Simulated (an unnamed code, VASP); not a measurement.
# CsLi2 in VASP and in the unnamed code

File INCAR:

```
PREC = Accurate
ENCUT = 600
EDIFF = 1E-6
ISMEAR = 0
SIGMA = 0.1
LREAL = False
LASPH = True
NELM = 80
ALGO = Fast
ISIF = 3
LWAVE = False
LCHARG = False
GGA = PE
IBRION = 2
NSW = 100
EDIFFG = -0.01
```

Contents of KPOINTS:

```
regular mesh
0
Gamma
  6 6 6
```

POSCAR

```
CsLi2
1.0
    7.8903413896      0.0000000000      0.0000000000
    0.0000000000      7.8903413896      0.0000000000
    0.0000000000      0.0000000000      7.8903413896
Cs Li
2 4
Direct
    0.0000000000      0.0000000000      0.0000000000
    0.5000000000      0.5000000000      0.5000000000
    0.2500000000      0.2500000000      0.2500000000
    0.2500000000      0.7500000000      0.7500000000
    0.7500000000      0.7500000000      0.2500000000
    0.7500000000      0.2500000000      0.7500000000
```

Input for the unnamed code:

```yaml
crystal:
  lattice:
    - [7.8903413896, 0.0, 0.0]
    - [0.0, 7.8903413896, 0.0]
    - [0.0, 0.0, 7.8903413896]
  atoms:
    - { symbol: Cs, position: [0.0, 0.0, 0.0] }
    - { symbol: Cs, position: [0.5, 0.5, 0.5] }
    - { symbol: Li, position: [0.25, 0.25, 0.25] }
    - { symbol: Li, position: [0.25, 0.75, 0.75] }
    - { symbol: Li, position: [0.75, 0.75, 0.25] }
    - { symbol: Li, position: [0.75, 0.25, 0.75] }
basis:
  ecutwfc: 420
kpoints:
  mp_grid: { grid: [6, 6, 6] }
hamiltonian:
  xc: pbe
scf:
  occupations: { method: gaussian, width: 0.1 }
output:
  forces: true
  stress: true
  eigenvalues: true
relax:
  adjacent_minimum: "off"
  f_tol: 0.01
  max_steps: 80
  cell: { stress_tol: 0.05 }
```

Alike in both runs: task relaxation of cell and atoms; functional PBE; k mesh 6 × 6 × 6; occupations gaussian, width 0.1 eV; no spin polarisation.

```csv
,VASP,unnamed code
version,VASP 6.6.1,unnamed code
potentials or method,"VASP PAW PBE potentials, release 64 (Cs_sv, Li_sv)","scalar-relativistic, plane waves, PAW"
plane-wave cutoff (eV),600,420
valence electrons in the cell,30,30
```

|  | VASP | unnamed code | unnamed code less VASP |
| --- | --- | --- | --- |
| gap on the k mesh at the Fermi level, each at its own relaxed structure (eV) | none | none | - |
| relaxed volume (Å³/atom) | 102.72 | 107.05 | +4.335 |
| relaxed length of the cell vector where the two differ most in proportion (Å) | 8.510 | 8.628 | +0.1181 |

A gap of «none» marks a metal or a gap that the smearing closes.

Spin-orbit coupling is off throughout. Noted on VASP's run: the cutoff is under 1.25 times that of the potentials, so the pressure is a little rough; the volume moved by over 15 %.

Run times:

|  | VASP | unnamed code |
| --- | --- | --- |
| wall time | not given | 197 s |
| run on | 1 core | 1 thread |
| processor | AMD EPYC 9R45 (Zen 5) | Arm Neoverse N1 |
| launch command | `mpirun -np 1 vasp_std > vasp.out` | `dft run input.yaml --threads 1 --pin off --max-ram 2560MiB --backend cpu --events-out ev --progress --plain --runs-dir out` |

Each run was timed once on a host shared with other jobs, which can slow it. The unnamed code's time covers its whole relaxation, of 5 steps. The unnamed code was a development build.
